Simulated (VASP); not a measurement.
# Mo (Pm-3m) in VASP: single point with LDA

Aim: the single point of Mo with LDA.

Everything below comes from runs of VASP 6.6.1. Logs are shortened: lines on timing, memory, paths and dates and some standing lists are left out, and cuts for length are marked.

**1. The cell of the first run**

Symmetry: Pm-3m, No. 221, cubic system. The conventional cell has a = 4.048 Å, b = 4.048 Å, c = 4.048 Å, α = 90.00°, β = 90.00°, γ = 90.00°. Mo (site symmetry m-3m) has 6 Mo at 4.05 Å within 5.3 Å.

**2. Single point, LDA**

Input file INCAR:

```
PREC = Accurate
ENCUT = 500
EDIFF = 1E-6
ISMEAR = 1
SIGMA = 0.05
LREAL = F
LASPH = T
NELM = 120
ALGO = Normal
ISIF = 2
LWAVE = F
LCHARG = T
GGA = CA
LELF = T
LVHAR = T
NBANDS = 13
GGA_COMPAT = F
```

Input file KPOINTS:

```
regular mesh
0
Gamma
  6 6 6
```

Input file POSCAR:

```
Mo
1.0
    4.0483990000      0.0000000000      0.0000000000
    0.0000000000      4.0483990000      0.0000000000
    0.0000000000      0.0000000000      4.0483990000
Mo
1
Direct
    0.0000000000      0.0000000000      0.0000000000
```

Potentials or basis: VASP PAW LDA potentials, release 64 (Mo_sv).

Run with:

```
$ cat potpaw_LDA.64/Mo_sv/POTCAR > POTCAR
$ mpirun -np 1 vasp_std > vasp.out
```

OUTCAR:

```text
PREC = Accurate
   ENCUT = 500
   EDIFF = 1E-6
   ISMEAR = 1
   LREAL = F
   LASPH = T
   NELM = 120
   ISIF = 2
   GGA = CA

 ion  position               nearest neighbor table
   1  0.000  0.000  0.000-

  LATTYP: Found a simple cubic cell.
 ALAT       =     4.0483990000

  Lattice vectors:

 A1 = (   4.0483990000,   0.0000000000,   0.0000000000)
 A2 = (   0.0000000000,   4.0483990000,   0.0000000000)
 A3 = (   0.0000000000,   0.0000000000,   4.0483990000)

Analysis of symmetry for initial positions (statically):
=====================================================================
 Subroutine PRICEL returns:
 Original cell was already a primitive cell.

 Routine SETGRP: Setting up the symmetry group for a
 simple cubic supercell.

 Subroutine GETGRP returns: Found 48 space group operations
 (whereof 48 operations were pure point group operations)
 out of a pool of 48 trial point group operations.

The static configuration has the point symmetry O_h .

Analysis of symmetry for dynamics (positions and initial velocities):
=====================================================================
 Subroutine PRICEL returns:
 Original cell was already a primitive cell.

 Routine SETGRP: Setting up the symmetry group for a
 simple cubic supercell.

 Subroutine GETGRP returns: Found 48 space group operations
 (whereof 48 operations were pure point group operations)
 out of a pool of 48 trial point group operations.

The dynamic configuration has the point symmetry O_h .

 Subroutine INISYM returns: Found 48 space group operations
 (whereof 48 operations are pure point group operations),
 and found     1 'primitive' translations

----------------------------------------------------------------------------------------

                                     Primitive cell

  volume of cell :      66.3514

  direct lattice vectors                    reciprocal lattice vectors
     4.048399000  0.000000000  0.000000000     0.247011226  0.000000000  0.000000000
     0.000000000  4.048399000  0.000000000     0.000000000  0.247011226  0.000000000
     0.000000000  0.000000000  4.048399000     0.000000000  0.000000000  0.247011226

  length of vectors
     4.048399000  4.048399000  4.048399000     0.247011226  0.247011226  0.247011226

  position of ions in fractional coordinates (direct lattice)
     0.000000000  0.000000000  0.000000000

  ion indices of the primitive-cell ions
   primitive index   ion index
                 1           1

----------------------------------------------------------------------------------------

 KPOINTS: regular mesh

Automatic generation of k-mesh.
 Grid dimensions read from file:
 generate k-points for:    6    6    6

 Generating k-lattice:

  Cartesian coordinates                     Fractional coordinates (reciprocal lattice)
     0.041168538  0.000000000  0.000000000     0.166666667  0.000000000  0.000000000
     0.000000000  0.041168538  0.000000000     0.000000000  0.166666667  0.000000000
     0.000000000  0.000000000  0.041168538     0.000000000  0.000000000  0.166666667

  Length of vectors
     0.041168538  0.041168538  0.041168538

  Shift w.r.t. Gamma in fractional coordinates (k-lattice)
     0.000000000  0.000000000  0.000000000

 Subroutine IBZKPT returns following result:
 ===========================================

 Found     20 irreducible k-points:

 Following reciprocal coordinates:
            Coordinates               Weight
  0.000000  0.000000  0.000000      1.000000
  0.166667  0.000000  0.000000      6.000000
  0.333333  0.000000  0.000000      6.000000
  0.500000  0.000000  0.000000      3.000000
  0.166667  0.166667  0.000000     12.000000
  0.333333  0.166667  0.000000     24.000000
[... 12 lines left out ...]
  0.500000  0.500000  0.333333      6.000000
  0.500000  0.500000  0.500000      1.000000
   k-points           NKPTS =     20   k-points in BZ     NKDIM =     20   number of bands    NBANDS=     13
   number of dos      NEDOS =    301   number of ions     NIONS =      1
   total plane-waves  NPLWV =  27000
   dimension x,y,z NGX =    30 NGY =   30 NGZ =   30
   dimension x,y,z NGXF=    60 NGYF=   60 NGZF=   60
   ions per type =               1
   NGX,Y,Z   is equivalent  to a cutoff of  12.32, 12.32, 12.32 a.u.
   NGXF,Y,Z  is equivalent  to a cutoff of  24.64, 24.64, 24.64 a.u.
 SYSTEM =  unknown system
   PREC   = accura    normal or accurate (medium, high low for compatibility)
   ISTART =      0    job   : 0-new  1-cont  2-samecut
   ICHARG =      2    charge: 1-file 2-atom 10-const
   ISPIN  =      1    spin polarized calculation?
   LNONCOLLINEAR =      F non collinear calculations
   LSORBIT =      F    spin-orbit coupling
   LASPH  =      T    aspherical Exc in radial PAW
   ENCUT  =  500.0 eV  36.75 Ry    6.06 a.u.   7.38  7.38  7.38*2*pi/ulx,y,z
   NELM   =    120;   NELMIN=  2; NELMDL= -5     # of ELM steps
   EDIFF  = 0.1E-05   stopping-criterion for ELM
   LREAL  =      F    real-space projection
   EDIFFG = 0.1E-04   stopping-criterion for IOM
   NSW    =      0    number of steps for IOM
   IBRION =     -1    ionic relax: 0-MD 1-quasi-New 2-CG
   NFREE  =      0    steps in history (QN), initial steepest desc. (CG)
   ISIF   =      2    stress and relaxation
   ISYM   =      2    0-nonsym 1-usesym 2-fastsym
   POTIM  = 0.5000    time-step for ionic-motion
   TEBEG  =    0.0;   TEEND  =   0.0 temperature during run
   PSTRESS=    0.0 pullay stress
   NELECT =      14.0000    total number of electrons
   NUPDOWN=      -1.0000    fix difference up-down
   EMIN   =  10.00;   EMAX   =-10.00  energy-range for DOS
   EFERMI =   0.00;   METHOD = LEGACY
   ISMEAR =     1;   SIGMA  =   0.05  broadening in eV -4-tet -1-fermi 0-gaus
   EFERMI_NEDOS =   21; number of points for ismear=-14 and -15
   IALGO  =     38    algorithm
   IMIX   =      4    mixing-type and parameters
     AMIX     =   0.40;   BMIX     =  1.00
     AMIX_MAG =   1.60;   BMIX_MAG =  1.00
  volume/ion in A,a.u.               =      66.35       447.76
  Fermi-wavevector in a.u.,A,eV,Ry     =   0.974617  1.841760 12.923892  0.949879
  Thomas-Fermi vector in A             =   2.105092
   LORBIT       =      0    0 simple, 1 ext, 2 COOP (PROOUT), +10 PAW based schemes
   GGA     = CA    functional components
   LHFCALC =     F    Hartree Fock is set to
   AEXX    =    0.0000 exact exchange contribution
   IVDW    =     0    specifies the selected vdW correction
   LEPSILON=     F    determine dielectric tensor
   LRPA    =     F    only Hartree local field effects (RPA)
 non-spin polarized calculation
 Methfessel and Paxton  Order N= 1 SIGMA  =   0.05
  energy-cutoff  :      500.00
  volume of cell :       66.35
 maximum number of plane-waves:      1743
 NGX is ok and might be reduce to    30
   NGX = 15   NGY = 15   NGZ = 15

 number of electron      14.0000000 magnetization

 Free energy of the ion-electron system (eV)
  ---------------------------------------------------
  ext. energy  EPLUGINS =         0.00000000
  ---------------------------------------------------
  free energy    TOTEN  =        -3.56339308 eV

  energy without entropy =       -3.56018129  energy(sigma->0) =       -3.56232248

 E-fermi :  -0.4608     XC(G=0):  -6.9878

 val. band max:       -0.4664795884   @ k =   0.3333   0.3333   0.1667
 cond. band min:      -0.4590961521   @ k =   0.3333   0.3333   0.1667
 fundamental gap:      0.0073834364
 Fermi energy:        -0.4608130688

 k-point     1 :       0.0000    0.0000    0.0000
  band No.  band energies     occupation
      1     -61.2697      2.00000
      2     -35.4712      2.00000
      3     -35.4712      2.00000
      4     -35.4712      2.00000
      5      -2.7672      2.00000
      6      -1.1412      2.00000
      7      -1.1412      2.00000
      8      -0.0542     -0.00000
      9      -0.0542     -0.00000
     10      -0.0542     -0.00000
     11       6.7242      0.00000
     12       6.7242      0.00000
     13       6.7242      0.00000

 k-point     2 :       0.1667    0.0000    0.0000
  band No.  band energies     occupation
      1     -61.2695      2.00000
      2     -35.4742      2.00000
      3     -35.4710      2.00000
      4     -35.4710      2.00000
      5      -2.5088      2.00000
      6      -1.1139      2.00000
      7      -1.0045      2.00000
      8      -0.1471     -0.00000
      9      -0.1471     -0.00000
     10      -0.0465     -0.00000
     11       4.9202      0.00000
     12       7.0759      0.00000
     13       7.0759      0.00000

 k-point     3 :       0.3333    0.0000    0.0000
  band No.  band energies     occupation
      1     -61.2693      2.00000
      2     -35.4802      2.00000
      3     -35.4706      2.00000
      4     -35.4706      2.00000
      5      -1.9273      2.00000
      6      -1.0583      2.00000
      7      -0.5031      2.00185
      8      -0.3196     -0.00048
      9      -0.3196     -0.00048
     10      -0.0311     -0.00000
     11       2.6078      0.00000
     12       7.9256      0.00000
     13       7.9256      0.00000
[... 241 lines left out ...]
 k-point    19 :       0.5000    0.5000    0.3333
  band No.  band energies     occupation
      1     -61.2685      2.00000
      2     -35.4815      2.00000
      3     -35.4815      2.00000
      4     -35.4784      2.00000
      5      -0.9766      2.00000
      6      -0.8099      2.00000
      7      -0.8099      2.00000
      8      -0.1007     -0.00000
      9       0.2814     -0.00000
     10       2.6038      0.00000
     11       3.3293      0.00000
     12       3.3293      0.00000
     13       6.0257      0.00000

 k-point    20 :       0.5000    0.5000    0.5000
  band No.  band energies     occupation
      1     -61.2683      2.00000
      2     -35.4813      2.00000
      3     -35.4813      2.00000
      4     -35.4813      2.00000
      5      -0.9298      2.00000
      6      -0.9298      2.00000
      7      -0.9298      2.00000
      8       0.2866     -0.00000
      9       0.2866     -0.00000
     10       3.7803      0.00000
     11       3.7803      0.00000
     12       3.7803      0.00000
     13       3.8817      0.00000

------------------------ aborting loop because EDIFF is reached ----------------------------------------

  FORCE on cell =-STRESS in cart. coord.  units (eV):
  Direction    XX          YY          ZZ          XY          YZ          ZX
  --------------------------------------------------------------------------------------
  -------------------------------------------------------------------------------------
  Total       -4.8250859     -4.8250859     -4.8250859     -0.0000000      0.0000000      0.0000000
  in kB     -116.5106726   -116.5106726   -116.5106726     -0.0000000      0.0000000      0.0000000
  external PRESSURE =    -116.5106726 kB  Pullay stress =       0.0000000 kB

 VOLUME and BASIS-vectors are now :
 -----------------------------------------------------------------------------
  energy-cutoff  :      500.00
  volume of cell :       66.35
      direct lattice vectors                 reciprocal lattice vectors
     4.048399000  0.000000000  0.000000000     0.247011226  0.000000000  0.000000000
     0.000000000  4.048399000  0.000000000     0.000000000  0.247011226  0.000000000
     0.000000000  0.000000000  4.048399000     0.000000000  0.000000000  0.247011226

 POSITION                                       TOTAL-FORCE (eV/Angst)
 -----------------------------------------------------------------------------------
      0.00000      0.00000      0.00000         0.000000      0.000000      0.000000
 -----------------------------------------------------------------------------------
    total drift:                               -0.000000      0.000000     -0.000000

  FREE ENERGIE OF THE ION-ELECTRON SYSTEM (eV)
  ---------------------------------------------------
  free  energy   TOTEN  =        -3.5633930758 eV

  energy  without entropy=       -3.5601812942  energy(sigma->0) =       -3.56232248
```

It took 16 s on 1 thread of AMD EPYC 7R13, shared host; peak memory 0.12 GiB.

Results:

| Quantity | Value |
| --- | --- |
| Free energy | -3.5634 eV |
| Pressure | -11.7 GPa |
| Band gap on the k mesh | zero (band 7 reaches -0.31 eV, above the bottom of band 8 at -0.54 eV) |
